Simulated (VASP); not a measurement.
Wanted: the native input for a VASP 6.6.1 run.

```
Task                   : single point
Functional             : PBE
Dispersion             : D3(BJ)
Potentials or basis    : VASP PAW PBE potentials, release 64 (N)
Cutoff                 : 520 eV
k mesh                 : 9 × 9 × 4
Occupations            : gaussian, width 0.02 eV
Spin                   : no spin polarisation
Dipole correction      : no
Further INCAR settings : ALGO = Normal; EDIFF = 1e-07; NBANDS = 18
```

The structure of N lies in POSCAR:

```
N
1.0
    3.8218892929      0.0000000000      0.0000000000
   -1.9109446464      3.3098532181      0.0000000000
    0.0000000000      0.0000000000      7.4228208320
N
4
Direct
    0.3333333333      0.6666666667      0.3242381484
    0.3333333333      0.6666666667      0.1757618516
    0.6666666667      0.3333333333      0.8242381484
    0.6666666667      0.3333333333      0.6757618516
```

The input as run:

INCAR

```
ALGO = Normal ; EDIFF = 1E-7
ENCUT = 520 ; GGA = PE
ISIF = 2 ; ISMEAR = 0
IVDW = 12 ; LASPH = T
LCHARG = T ; LELF = T
LREAL = F ; LVHAR = T
LWAVE = F ; NBANDS = 18
NELM = 60 ; PREC = Accurate
SIGMA = 0.02
```

KPOINTS

```
k-points
0
Gamma
  9 9 4
```

Potentials or basis: VASP PAW PBE potentials, release 64 (N).

The run is started by

```console
$ cat potpaw_PBE.64/N/POTCAR > POTCAR
$ mpirun -np 1 vasp_std > vasp.out
```

Results of the run:

```yaml
Pressure: 2.0 GPa
Largest_force: 1.745 eV/Å
Band_gap_on_the_k_mesh: 7.09 eV (least direct gap 7.20 eV)
Dispersion_energy_per_atom: -0.051 eV
```

Caveat: the standard files for N, O and F lose accuracy on very short bonds; the stress differs along the axes, from -0 to 6 GPa; forces of over 1 eV/Å act on the atoms, so gaps and moduli don't describe the material at rest.

It took 90 s on 1 thread of Intel Xeon 8259CL, with other jobs on the host, peak memory 0.21 GiB.
